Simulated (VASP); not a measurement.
Input of a VASP 6.6.1 run:

Contents of POSCAR:

```
HgPd
1.0
    3.0260000000      0.0000000000      0.0000000000
    0.0000000000      3.0260000000      0.0000000000
    0.0000000000      0.0000000000      3.7020000000
Hg Pd
1 1
Direct
   -0.0750000000     -0.0750000000     -0.0750000000
    0.5750000000      0.5750000000      0.5750000000
```

INCAR.step1

```
PREC = Accurate
ENCUT = 520
ISMEAR = -1
SIGMA = 0.05
LREAL = F
LASPH = T
NELM = 80
NBANDS = 18
GGA = PE
ALGO = Normal
EDIFF = 1E-4
LWAVE = T
LCHARG = F
```

The input INCAR.step2:

```
PREC = Accurate
ENCUT = 520
EDIFF = 1E-8
ISMEAR = -1
SIGMA = 0.05
LREAL = F
LASPH = T
NELM = 80
ALGO = Normal
ISIF = 2
LWAVE = F
LCHARG = F
METAGGA = R2SCAN
LMIXTAU = T
LEFG = T
NBANDS = 18
ISTART = 1
```

Contents of KPOINTS:

```
Automatic mesh
0
Gamma
  10 10 8
```

Potentials or basis: VASP PAW PBE potentials, release 64 (Hg, Pd).

The run is started by

```console
$ cat potpaw_PBE.64/Hg/POTCAR potpaw_PBE.64/Pd/POTCAR > POTCAR
$ cp INCAR.step1 INCAR
$ mpirun -np 1 vasp_std > vasp.out
$ cp INCAR.step2 INCAR
$ mpirun -np 1 vasp_std > vasp.out
```

Q: Predict the pressure.

A: 81.0 GPa.

Q: Predict the largest force.

A: 21.960 eV/Å.

Q: What does it give for the band gap on the k mesh?

A: Zero (bands 11 and 12 overlap by 3.76 eV).

Forces on the atoms (eV/Å):
```
Hg   11.005  11.005  15.493
Pd  -11.005 -11.005 -15.493
```

Caveat: the cell differs from its parent crystal (shortest bond scaled by 0.7); the stress differs along the axes, from 74 to 95 GPa; without QUAD_EFG the Cq values of the log hold for a quadrupole moment of 1 mb, not for the nuclei; the PAW data sets were made with another functional, which shifts forces and pressure a little; spin-orbit coupling is left out, which moves the levels of the heavy elements.

The VASP run behind this (2 atoms in its input) took 3.2 min on one MPI rank of Intel Xeon Platinum 8559C (Emerald Rapids). The host was shared with other jobs.
